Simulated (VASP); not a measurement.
# MgBrF in VASP: settings compared

The runs below take MgBrF through single point, with PBE, r2SCAN.

All numbers are computed with VASP 6.6.1; they aren't measurements. Logs are shortened: lines on timing, memory, paths and dates and some standing lists are left out, and cuts for length are marked.

## Step 1: The cell of the first run

The cell holds a slab with vacuum, 3 atoms: a = 3.405 Å, b = 3.405 Å, c = 29.374 Å, α = 90.00°, β = 90.00°, γ = 120.00°.

## Step 2: Single point, PBE

The input, INCAR:

```
ALGO = Normal
DIPOL = 0.5 0.5 0.306
EDIFF = 1E-7
ENCUT = 520
GGA = PE
IDIPOL = 3
ISIF = 2
ISMEAR = 0
LASPH = T
LCHARG = T
LDIPOL = T
LELF = T
LREAL = F
LVACPOTAV = T
LVHAR = T
LWAVE = F
NBANDS = 15
NELM = 80
PREC = Accurate
SIGMA = 0.01
```

The input, KPOINTS:

```
k-points
0
Gamma
  12 12 1
```

The input, POSCAR:

```
MgBrF
1.0
    3.4048668188      0.0000000000      0.0000000000
   -1.7024334094      2.9487011616      0.0000000000
    0.0000000000      0.0000000000     29.3741521600
Mg F Br
1 1 1
Direct
    0.3333333333      0.6666666667      0.3151533827
    0.6666666667      0.3333333333      0.3491493372
    0.6666666667      0.3333333333      0.2548727461
```

Potentials or basis: VASP PAW PBE potentials, release 64 (Mg, F, Br).

Started as:

```
$ cat potpaw_PBE.64/Mg/POTCAR potpaw_PBE.64/F/POTCAR potpaw_PBE.64/Br/POTCAR > POTCAR
$ mpirun -np 1 vasp_std > vasp.out
```

OUTCAR:

```text
EDIFF = 1E-7
   ENCUT = 520
   GGA = PE
   ISIF = 2
   ISMEAR = 0
   LASPH = T
   LREAL = F
   NELM = 80
   PREC = Accurate

 ion  position               nearest neighbor table
   1  0.333  0.667  0.315-   2 2.20   2 2.20   2 2.20   3 2.65   3 2.65   3 2.65
   2  0.667  0.333  0.349-   1 2.20   1 2.20   1 2.20
   3  0.667  0.333  0.255-   1 2.65   1 2.65   1 2.65

  LATTYP: Found a hexagonal cell.
 ALAT       =     3.4048668188
 C/A-ratio  =     8.6271075267

  Lattice vectors:

 A1 = (   3.4048668188,   0.0000000000,   0.0000000000)
 A2 = (  -1.7024334094,   2.9487011616,   0.0000000000)
 A3 = (   0.0000000000,   0.0000000000,  29.3741521600)

Analysis of symmetry for initial positions (statically):
=====================================================================
 Subroutine PRICEL returns:
 Original cell was already a primitive cell.

 Routine SETGRP: Setting up the symmetry group for a
 hexagonal supercell.

 Subroutine GETGRP returns: Found  6 space group operations
 (whereof  6 operations were pure point group operations)
 out of a pool of 24 trial point group operations.

The static configuration has the point symmetry C_3v.

Analysis of symmetry for dynamics (positions and initial velocities):
=====================================================================
 Subroutine PRICEL returns:
 Original cell was already a primitive cell.

 Routine SETGRP: Setting up the symmetry group for a
 hexagonal supercell.

 Subroutine GETGRP returns: Found  6 space group operations
 (whereof  6 operations were pure point group operations)
 out of a pool of 24 trial point group operations.

The dynamic configuration has the point symmetry C_3v.

 Subroutine INISYM returns: Found  6 space group operations
 (whereof  6 operations are pure point group operations),
 and found     1 'primitive' translations

----------------------------------------------------------------------------------------

                                     Primitive cell

  volume of cell :     294.9146

  direct lattice vectors                    reciprocal lattice vectors
     3.404866819  0.000000000  0.000000000     0.293697244  0.169566183  0.000000000
    -1.702433409  2.948701162  0.000000000     0.000000000  0.339132365  0.000000000
     0.000000000  0.000000000 29.374152160     0.000000000  0.000000000  0.034043536

  length of vectors
     3.404866819  3.404866819 29.374152160     0.339132365  0.339132365  0.034043536

  position of ions in fractional coordinates (direct lattice)
     0.333333333  0.666666667  0.315153383
     0.666666667  0.333333333  0.349149337
     0.666666667  0.333333333  0.254872746

  ion indices of the primitive-cell ions
   primitive index   ion index
                 1           1
                 2           2
                 3           3

----------------------------------------------------------------------------------------

 KPOINTS: k-points

Automatic generation of k-mesh.
 Grid dimensions read from file:
 generate k-points for:   12   12    1

 Generating k-lattice:

  Cartesian coordinates                     Fractional coordinates (reciprocal lattice)
     0.024474770  0.014130515  0.000000000     0.083333333  0.000000000  0.000000000
     0.000000000  0.028261030  0.000000000     0.000000000  0.083333333  0.000000000
     0.000000000  0.000000000  0.034043536     0.000000000  0.000000000  1.000000000

  Length of vectors
     0.028261030  0.028261030  0.034043536

  Shift w.r.t. Gamma in fractional coordinates (k-lattice)
     0.000000000  0.000000000  0.000000000

 Subroutine IBZKPT returns following result:
 ===========================================

 Found     19 irreducible k-points:

 Following reciprocal coordinates:
            Coordinates               Weight
  0.000000  0.000000  0.000000      1.000000
  0.083333 -0.000000  0.000000      6.000000
  0.166667 -0.000000  0.000000      6.000000
  0.250000 -0.000000  0.000000      6.000000
  0.333333 -0.000000  0.000000      6.000000
  0.416667 -0.000000  0.000000      6.000000
[... 11 lines left out ...]
  0.333333  0.250000  0.000000     12.000000
  0.333333  0.333333  0.000000      2.000000
   k-points           NKPTS =     19   k-points in BZ     NKDIM =     19   number of bands    NBANDS=     15
   number of dos      NEDOS =    301   number of ions     NIONS =      3
   total plane-waves  NPLWV = 175616
   dimension x,y,z NGX =    28 NGY =   28 NGZ =  224
   dimension x,y,z NGXF=    56 NGYF=   56 NGZF=  448
   ions per type =               1   1   1
   NGX,Y,Z   is equivalent  to a cutoff of  13.67, 13.67, 12.68 a.u.
   NGXF,Y,Z  is equivalent  to a cutoff of  27.34, 27.34, 25.36 a.u.
 SYSTEM =  unknown system
   PREC   = accura    normal or accurate (medium, high low for compatibility)
   ISTART =      0    job   : 0-new  1-cont  2-samecut
   ICHARG =      2    charge: 1-file 2-atom 10-const
   ISPIN  =      1    spin polarized calculation?
   LNONCOLLINEAR =      F non collinear calculations
   LSORBIT =      F    spin-orbit coupling
   LASPH  =      T    aspherical Exc in radial PAW
   ENCUT  =  520.0 eV  38.22 Ry    6.18 a.u.   6.33  6.33 54.62*2*pi/ulx,y,z
   NELM   =     80;   NELMIN=  2; NELMDL= -5     # of ELM steps
   EDIFF  = 0.1E-06   stopping-criterion for ELM
   LREAL  =      F    real-space projection
   EDIFFG = 0.1E-05   stopping-criterion for IOM
   NSW    =      0    number of steps for IOM
   IBRION =     -1    ionic relax: 0-MD 1-quasi-New 2-CG
   NFREE  =      0    steps in history (QN), initial steepest desc. (CG)
   ISIF   =      2    stress and relaxation
   ISYM   =      2    0-nonsym 1-usesym 2-fastsym
   POTIM  = 0.5000    time-step for ionic-motion
   TEBEG  =    0.0;   TEEND  =   0.0 temperature during run
   PSTRESS=    0.0 pullay stress
   NELECT =      16.0000    total number of electrons
   NUPDOWN=      -1.0000    fix difference up-down
   EMIN   =  10.00;   EMAX   =-10.00  energy-range for DOS
   EFERMI =   0.00;   METHOD = LEGACY
   ISMEAR =     0;   SIGMA  =   0.01  broadening in eV -4-tet -1-fermi 0-gaus
   EFERMI_NEDOS =   21; number of points for ismear=-14 and -15
   IALGO  =     38    algorithm
   IMIX   =      4    mixing-type and parameters
     AMIX     =   0.40;   BMIX     =  1.00
     AMIX_MAG =   1.60;   BMIX_MAG =  1.00
  volume/ion in A,a.u.               =      98.30       663.39
  Fermi-wavevector in a.u.,A,eV,Ry     =   0.619749  1.171156  5.225852  0.384089
  Thomas-Fermi vector in A             =   1.678657
   LORBIT       =      0    0 simple, 1 ext, 2 COOP (PROOUT), +10 PAW based schemes
   GGA     = PE    functional components
   LHFCALC =     F    Hartree Fock is set to
   AEXX    =    0.0000 exact exchange contribution
   IVDW    =     0    specifies the selected vdW correction
   LEPSILON=     F    determine dielectric tensor
   LRPA    =     F    only Hartree local field effects (RPA)
 non-spin polarized calculation
 Gauss-broadening in eV      SIGMA  =   0.01
  energy-cutoff  :      520.00
  volume of cell :      294.91
 maximum number of plane-waves:      7997
 NGX is ok and might be reduce to    28
   NGX = 13   NGY = 13   NGZ =109

 dipolmoment           0.000000      0.000000      0.000010 electrons x Angstroem

 number of electron      16.0000005 magnetization

 dipolmoment           0.000000      0.000000     -0.054658 electrons x Angstroem

 Free energy of the ion-electron system (eV)
  ---------------------------------------------------
  ext. energy  EPLUGINS =         0.00000000
  ---------------------------------------------------
  free energy    TOTEN  =       -11.18300164 eV

  energy without entropy =      -11.18300164  energy(sigma->0) =      -11.18300164

 E-fermi :  -4.1233     XC(G=0):  -1.9838

 val. band max:       -4.2708647192   @ k =   0.0000   0.0000   0.0000
 cond. band min:      -2.2944966685   @ k =   0.0000   0.0000   0.0000
 fundamental gap:      1.9763680507
 Fermi energy:        -4.1233317355

 k-point     1 :       0.0000    0.0000    0.0000
  band No.  band energies     occupation
      1     -27.8682      2.00000
      2     -19.0769      2.00000
      3      -9.9319      2.00000
      4      -9.2066      2.00000
      5      -9.2066      2.00000
      6      -7.1235      2.00000
      7      -4.2709      2.00000
      8      -4.2709      2.00000
      9      -2.2945      0.00000
     10       0.6333      0.00000
     11       1.1937      0.00000
     12       1.5540      0.00000
     13       1.8796      0.00000
     14       2.4692      0.00000
     15       2.5383      0.00000

 k-point     2 :       0.0833   -0.0000    0.0000
  band No.  band energies     occupation
      1     -27.8609      2.00000
      2     -19.0222      2.00000
      3      -9.9077      2.00000
      4      -9.2930      2.00000
      5      -9.2210      2.00000
      6      -7.0677      2.00000
      7      -4.7276      2.00000
      8      -4.3560      2.00000
      9      -2.0844      0.00000
     10       0.7815      0.00000
     11       1.3251      0.00000
     12       1.6750      0.00000
     13       2.0018      0.00000
     14       2.5789      0.00000
     15       2.7271      0.00000
[... 275 lines left out ...]
      3     -10.2107      2.00000
      4      -9.8124      2.00000
      5      -9.3349      2.00000
      6      -8.0960      2.00000
      7      -7.0149      2.00000
      8      -5.9031      2.00000
      9       0.2799      0.00000
     10       1.6534      0.00000
     11       3.5242      0.00000
     12       4.6241      0.00000
     13       5.0864      0.00000
     14       5.5797      0.00000
     15       5.7628      0.00000

 k-point    19 :       0.3333    0.3333    0.0000
  band No.  band energies     occupation
      1     -27.7453      2.00000
      2     -17.9737      2.00000
      3     -10.0576      2.00000
      4     -10.0105      2.00000
      5      -9.3204      2.00000
      6      -7.7817      2.00000
      7      -7.5679      2.00000
      8      -5.8570      2.00000
      9       0.4217      0.00000
     10       1.4807      0.00000
     11       4.0135      0.00000
     12       4.7793      0.00000
     13       4.8907      0.00000
     14       6.0605      0.00000
     15       6.3073      0.00000

------------------------ aborting loop because EDIFF is reached ----------------------------------------

  FORCE on cell =-STRESS in cart. coord.  units (eV):
  Direction    XX          YY          ZZ          XY          YZ          ZX
  --------------------------------------------------------------------------------------
  -------------------------------------------------------------------------------------
  Total        0.3846921      0.3846921      0.3687891      0.0000000      0.0000000      0.0000000
  in kB        2.0899102      2.0899102      2.0035139      0.0000000      0.0000000      0.0000000
  external PRESSURE =       2.0611115 kB  Pullay stress =       0.0000000 kB

 VOLUME and BASIS-vectors are now :
 -----------------------------------------------------------------------------
  energy-cutoff  :      520.00
  volume of cell :      294.91
      direct lattice vectors                 reciprocal lattice vectors
     3.404866819  0.000000000  0.000000000     0.293697244  0.169566183  0.000000000
    -1.702433409  2.948701162  0.000000000     0.000000000  0.339132365  0.000000000
     0.000000000  0.000000000 29.374152160     0.000000000  0.000000000  0.034043536

 POSITION                                       TOTAL-FORCE (eV/Angst)
 -----------------------------------------------------------------------------------
     -0.00000      1.96580      9.25736        -0.000000      0.000000      0.062364
      1.70243      0.98290     10.25597         0.000000     -0.000000      0.108965
      1.70243      0.98290      7.48667        -0.000000      0.000000     -0.171329
 -----------------------------------------------------------------------------------
    total drift:                               -0.000000      0.000000      0.000877

  FREE ENERGIE OF THE ION-ELECTRON SYSTEM (eV)
  ---------------------------------------------------
  free  energy   TOTEN  =       -11.1830016447 eV

  energy  without entropy=      -11.1830016447  energy(sigma->0) =      -11.18300164

 vacuum level on the upper side and lower side of the slab         0.992         1.977
```

Run time: 4 min. Hardware: 1 thread of Intel Xeon Platinum 8488C (Sapphire Rapids), shared host; peak memory 0.47 GiB.

Results:

```yaml
Free_energy: -11.1830 eV
Largest_force: 0.171 eV/Å
Band_gap_on_the_k_mesh: 1.98 eV
```

Forces on the atoms (eV/Å):
```
Mg   0.000  0.000  0.062
F    0.000  0.000  0.109
Br   0.000  0.000 -0.171
```

Levels at points of the mesh, in eV from the valence-band top:
```tsv
k point	band 4	band 5	band 6	band 7	band 8	band 9	band 10	band 11	band 12	band 13
(0.00, 0.00, 0.00)	-4.94	-4.94	-2.85	0.00	0.00	1.98	4.90	5.46	5.82	6.15
(0.50, 0.00, 0.00)	-5.14	-5.11	-4.37	-1.76	-1.05	4.12	5.21	7.33	7.95	9.31
```

## Step 3: Single point, r2SCAN

POSCAR is that of step 2.

The input, INCAR.step1:

```
PREC     = Accurate       # precision mode
ENCUT    = 520            # plane-wave cutoff, eV
ISMEAR   = 0              # smearing method
SIGMA    = 0.01           # smearing width, eV
LREAL    = False          # projectors in reciprocal space
LASPH    = True           # aspherical terms in the spheres
NELM     = 60             # most SCF steps
LDIPOL   = True         
IDIPOL   = 3            
DIPOL    = 0.5 0.5 0.306
NBANDS   = 15             # bands
GGA      = PE             # functional
ALGO     = Normal         # electronic algorithm
EDIFF    = 1E-4           # SCF threshold, eV
LWAVE    = True           # write WAVECAR
LCHARG   = False          # write CHGCAR
```

The input, INCAR.step2:

```
PREC     = Accurate       # precision mode
ENCUT    = 520            # plane-wave cutoff, eV
EDIFF    = 1E-7           # SCF threshold, eV
ISMEAR   = 0              # smearing method
SIGMA    = 0.01           # smearing width, eV
LREAL    = False          # projectors in reciprocal space
LASPH    = True           # aspherical terms in the spheres
NELM     = 60             # most SCF steps
ALGO     = Normal         # electronic algorithm
ISIF     = 2              # what is computed and relaxed
LWAVE    = False          # write WAVECAR
LCHARG   = False          # write CHGCAR
LDIPOL   = True         
IDIPOL   = 3            
DIPOL    = 0.5 0.5 0.306
METAGGA  = R2SCAN         # meta-GGA
LMIXTAU  = True         
NBANDS   = 15             # bands
ISTART   = 1
```

The input, KPOINTS:

```
regular mesh
0
Gamma
  12 12 1
```

Potentials or basis: VASP PAW PBE potentials, release 64 (Mg, F, Br).

Started as:

```
$ cat potpaw_PBE.64/Mg/POTCAR potpaw_PBE.64/F/POTCAR potpaw_PBE.64/Br/POTCAR > POTCAR
$ cp INCAR.step1 INCAR
$ mpirun -np 1 vasp_std > vasp.out
$ cp INCAR.step2 INCAR
$ mpirun -np 1 vasp_std > vasp.out
```

OUTCAR:

```text
PREC = Accurate
   ENCUT = 520
   EDIFF = 1E-7
   ISMEAR = 0
   LREAL = False
   LASPH = True
   NELM = 60
   ISIF = 2
   METAGGA = R2SCAN
   ISTART = 1

 ion  position               nearest neighbor table
   1  0.333  0.667  0.315-   2 2.20   2 2.20   2 2.20   3 2.65   3 2.65   3 2.65
   2  0.667  0.333  0.349-   1 2.20   1 2.20   1 2.20
   3  0.667  0.333  0.255-   1 2.65   1 2.65   1 2.65

  LATTYP: Found a hexagonal cell.
 ALAT       =     3.4048668188
 C/A-ratio  =     8.6271075267

[... 533 lines left out ...]
  Direction    XX          YY          ZZ          XY          YZ          ZX
  --------------------------------------------------------------------------------------
  -------------------------------------------------------------------------------------
  Total       -0.1637695     -0.1637695     -0.1605892      0.0000000      0.0000000      0.0000000
  in kB       -0.8897077     -0.8897077     -0.8724300      0.0000000      0.0000000      0.0000000
  external PRESSURE =      -0.8839485 kB  Pullay stress =       0.0000000 kB

 VOLUME and BASIS-vectors are now :
 -----------------------------------------------------------------------------
  energy-cutoff  :      520.00
  volume of cell :      294.91
      direct lattice vectors                 reciprocal lattice vectors
     3.404866819  0.000000000  0.000000000     0.293697244  0.169566183  0.000000000
    -1.702433409  2.948701162  0.000000000     0.000000000  0.339132365  0.000000000
     0.000000000  0.000000000 29.374152160     0.000000000  0.000000000  0.034043536

 POSITION                                       TOTAL-FORCE (eV/Angst)
 -----------------------------------------------------------------------------------
     -0.00000      1.96580      9.25736         0.000000      0.000000     -0.003119
      1.70243      0.98290     10.25597         0.000000     -0.000000     -0.042662
      1.70243      0.98290      7.48667        -0.000000     -0.000000      0.045781
 -----------------------------------------------------------------------------------
    total drift:                               -0.000002      0.000001     -0.010994

  FREE ENERGIE OF THE ION-ELECTRON SYSTEM (eV)
  ---------------------------------------------------
  free  energy   TOTEN  =       -27.2667377726 eV

  energy  without entropy=      -27.2667377726  energy(sigma->0) =      -27.26673777

 vacuum level on the upper side and lower side of the slab         0.859         2.088
```

OUTCAR.step1:

```text
PREC = Accurate
   ENCUT = 520
   ISMEAR = 0
   LREAL = False
   LASPH = True
   NELM = 60
   GGA = PE
   EDIFF = 1E-4

 ion  position               nearest neighbor table
[... 563 lines left out ...]
      1.70243      0.98290      7.48667        -0.000000     -0.000000     -0.184000
 -----------------------------------------------------------------------------------
    total drift:                               -0.000000      0.000000     -0.008687

  FREE ENERGIE OF THE ION-ELECTRON SYSTEM (eV)
  ---------------------------------------------------
  free  energy   TOTEN  =       -11.1827188622 eV

  energy  without entropy=      -11.1827188622  energy(sigma->0) =      -11.18271886

 vacuum level on the upper side and lower side of the slab         0.697         1.963
```

OSZICAR.step1:

```text
N       E                     dE             d eps       ncg     rms          rms(c)
DAV:   1     0.152897294887E+03    0.15290E+03   -0.48881E+03   578   0.726E+02
DAV:   2     0.108168700218E+02   -0.14208E+03   -0.12920E+03  1008   0.156E+02
DAV:   3    -0.118275760459E+02   -0.22644E+02   -0.22493E+02   731   0.852E+01
DAV:   4    -0.122666374993E+02   -0.43906E+00   -0.43866E+00   696   0.137E+01
DAV:   5    -0.122718779995E+02   -0.52405E-02   -0.52396E-02   738   0.137E+00    0.658E+00
DAV:   6    -0.112582077273E+02    0.10137E+01   -0.36013E+00   717   0.129E+01    0.318E+00
DAV:   7    -0.112020604713E+02    0.56147E-01   -0.94890E-02   759   0.272E+00    0.207E+00
DAV:   8    -0.111843457500E+02    0.17715E-01   -0.98125E-02   773   0.255E+00    0.344E-01
DAV:   9    -0.111826213838E+02    0.17244E-02   -0.79854E-03   647   0.665E-01    0.169E-01
DAV:  10    -0.111827627491E+02   -0.14137E-03   -0.19572E-03   787   0.292E-01    0.610E-02
DAV:  11    -0.111827188622E+02    0.43887E-04   -0.83980E-05   628   0.851E-02
   1 F= -.11182719E+02 E0= -.11182719E+02  d E =-.141269E-97
```

Wall time 12 min (1 thread of Intel Xeon Platinum 8488C (Sapphire Rapids), shared host); peak memory 0.51 GiB.

Results:

```yaml
Free_energy: -27.2667 eV
Largest_force: 0.046 eV/Å
Band_gap_on_the_k_mesh: 2.52 eV
```

Forces in eV/Å, atoms in the order of the input:
```
Mg   0.000  0.000 -0.003
F    0.000  0.000 -0.043
Br   0.000  0.000  0.046
```

Levels at points of the mesh, in eV from the valence-band top:
| k point | band 4 | band 5 | band 6 | band 7 | band 8 | band 9 | band 10 | band 11 | band 12 | band 13 |
| --- | --- | --- | --- | --- | --- | --- | --- | --- | --- | --- |
| (0.00, 0.00, 0.00) | -5.29 | -5.29 | -2.95 | 0.00 | 0.00 | 2.52 | 5.42 | 5.78 | 6.35 | 6.61 |
| (0.50, 0.00, 0.00) | -5.49 | -5.43 | -4.45 | -1.84 | -1.08 | 4.64 | 5.94 | 8.04 | 8.63 | 9.83 |

Caveat: the PAW data sets were made with another functional, which shifts forces and pressure a little.
